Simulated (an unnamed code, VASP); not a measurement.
# One calculation of InB2, two programs

Contents of INCAR:

```
PREC = Accurate
ENCUT = 520
EDIFF = 1E-7
ISMEAR = 0
SIGMA = 0.1
LREAL = False
LASPH = True
NELM = 80
ALGO = Normal
ISIF = 2
LWAVE = False
LCHARG = False
GGA = PE
NBANDS = 16
```

The input KPOINTS:

```
Automatic mesh
0
Gamma
  6 6 6
```

File POSCAR:

```
InB2
1.0
    1.7052311600      0.9845156700      4.3731766900
   -1.7052311600      0.9845156700      4.3731766900
    0.0000000000     -1.9690313400      4.3731766900
In B
1 2
Direct
    0.0000000000      0.0000000000      0.0000000000
    0.4160641100      0.4160641100      0.4160641100
    0.5839358900      0.5839358900      0.5839358900
```

Input for the unnamed code:

```yaml
crystal:
  lattice:
    - [1.70523116, 0.98451567, 4.37317669]
    - [-1.70523116, 0.98451567, 4.37317669]
    - [0.0, -1.96903134, 4.37317669]
  atoms:
    - { symbol: In, position: [0.0, 0.0, 0.0] }
    - { symbol: B, position: [0.41606411, 0.41606411, 0.41606411] }
    - { symbol: B, position: [0.58393589, 0.58393589, 0.58393589] }
basis:
  ecutwfc: 420
kpoints:
  mp_grid: { grid: [6, 6, 6] }
hamiltonian:
  xc: pbe
scf:
  occupations: { method: gaussian, width: 0.1 }
  lower_state_search: "off"
output:
  forces: true
  stress: true
  eigenvalues: true
```

Alike in both runs: task single point; functional PBE; k mesh 6 × 6 × 6; occupations gaussian, width 0.1 eV; no spin polarisation.

|  | VASP | unnamed code |
| --- | --- | --- |
| version | VASP 6.6.1 | unnamed code |
| potentials or method | VASP PAW PBE potentials, release 64 (In_d, B) | scalar-relativistic, plane waves, PAW |
| plane-wave cutoff (eV) | 520 | 420 |
| valence electrons in the cell | 19 | 19 |

```csv
,VASP,unnamed code,unnamed code less VASP
gap on the k mesh at the Fermi level (eV),none,none,-
pressure (GPa),9.5,9.5,+0.06
"traceless stress, the component that is largest in VASP (GPa)",-25.07,-25.06,+0.014
rms of the force components (eV/Å),1.438,1.439,+0.0013
```

Atom by atom the forces differ by 0.001 eV/Å (rms over components). A gap of «none» marks a metal or a gap that the smearing closes.

The k mesh is coarse, so the values compare programs but aren't converged.

Run times:

- unnamed code: 1.5 s of wall time on 1 thread of an Arm Neoverse V1, started by `dft run input.yaml --threads 1 --pin off --max-ram 2560MiB --backend cpu --events-out ev --progress --plain --runs-dir out`.

Each run was timed once on a host shared with other jobs, which can slow it. A time includes anything else that the run computed. The unnamed code was a development build.
